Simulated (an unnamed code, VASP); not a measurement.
## Two plane-wave programs on Hf4Si

```xyz
5
Lattice="1.5964 0.9217 11.9015 -1.5964 0.9217 11.9015 0.0000 -1.8434 11.9015" Properties=species:S:1:pos:R:3 pbc="T T T"
Hf    0.0000    0.0000   14.0334
Hf    0.0000    0.0000   28.4279
Hf    0.0000    0.0000    7.2768
Hf    0.0000    0.0000   21.6713
Si    0.0000    0.0000    0.0000
```

Change from the starting cell: species swapped into the MoPd4 type (R-3m, No. 166).

Alike in both runs: functional PBE; k mesh 6 × 6 × 6; occupations gaussian, width 0.2 eV; no spin polarisation.

The unnamed code relaxed the structure, and its values are those at the end. VASP's run is a single point on that final structure, the one shown.

|  | VASP | unnamed code |
| --- | --- | --- |
| version | VASP 6.6.1 | unnamed code |
| potentials or method | VASP PAW PBE potentials, release 64 (Hf_pv, Si) | scalar-relativistic, plane waves, PAW |
| plane-wave cutoff (eV) | 500 | 420 |
| valence electrons in the cell | 44 | 108 |

The unnamed code gave:

```
gap on the k mesh at the Fermi level (eV) : none
pressure (GPa)                            : 0.1
rms of the force components (eV/Å)        : 0.015
```

Problem. Which values does VASP return?

Solution. gap on the k mesh at the Fermi level (eV): none; pressure (GPa): -0.3; rms of the force components (eV/Å): 0.021.

A gap of «none» marks a metal or a gap that the smearing closes. VASP's potentials hold 44 valence electrons a cell and the unnamed code's 108, so a difference there can come from the potentials and not from the codes.

The k mesh is coarse, so the values compare programs but aren't converged. Neither program's run includes spin-orbit coupling.

Run times:

|  | unnamed code | VASP |
| --- | --- | --- |
| wall time | 21 s | not given |
| run on | 1 thread | 8 cores (one MPI rank each) |
| processor | AMD EPYC 9R45 (Zen 5) | Intel Xeon Platinum 8259CL (Skylake/Cascade Lake) |
| launch command | `dft run input.yaml --threads 1 --pin off --max-ram 2560MiB --backend cpu --events-out ev --progress --plain --runs-dir out` | `mpirun -np 8 vasp_std > vasp.out` |

Each time is that of a single run on a host shared with other jobs, which can slow it. The unnamed code's time covers its whole relaxation, of 6 steps. The unnamed code was a development build.
